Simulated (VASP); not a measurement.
A run of VASP 6.6.1 is set up as follows.

INCAR

```
ALGO = Normal ; EDIFF = 1E-8
ENCUT = 520 ; GGA = PS
IBRION = 8 ; ISIF = 2
ISMEAR = 0 ; LASPH = True
LCHARG = True ; LEPSILON = True
LREAL = False ; LWAVE = False
NBANDS = 18 ; NELM = 60
NSW = 1 ; PREC = Accurate
SIGMA = 0.01
```

Contents of KPOINTS:

```
k-points
0
Gamma
  8 8 8
```

POSCAR

```
HfO2
1.0
    0.0000000000      2.5218796504      2.5218796504
    2.5218796504      0.0000000000      2.5218796504
    2.5218796504      2.5218796504      0.0000000000
Hf O
1 2
Direct
    0.0000000000      0.0000000000      0.0000000000
    0.2500000000      0.2500000000      0.2500000000
    0.7500000000      0.7500000000      0.7500000000
```

Potentials or basis: VASP PAW PBE potentials, release 64 (Hf_pv, O).

Run with:

```sh
$ cat potpaw_PBE.64/Hf_pv/POTCAR potpaw_PBE.64/O/POTCAR > POTCAR
$ mpirun -np 1 vasp_std > vasp.out
```

Task: What does it give for the electronic dielectric tensor (diagonal)?

Result: 5.32.

Task: Estimate the Born charges (mean of the diagonal).

Result: Hf +5.52; O -2.76 e.

Task: Estimate the highest phonon frequency at Γ, LO-TO splitting left out.

Result: 577 cm⁻¹.

Electronic dielectric tensor:
```
5.32 0.00 0.00
0.00 5.32 0.00
0.00 0.00 5.32
```

Caveat: the cell stands under pressure or tension, which shifts response properties.

Timing: the PBEsol phonon run behind this took 8.9 min of wall time on one MPI rank of AMD EPYC 7R43 (Zen 3). The host was shared with other jobs, which can slow a run.
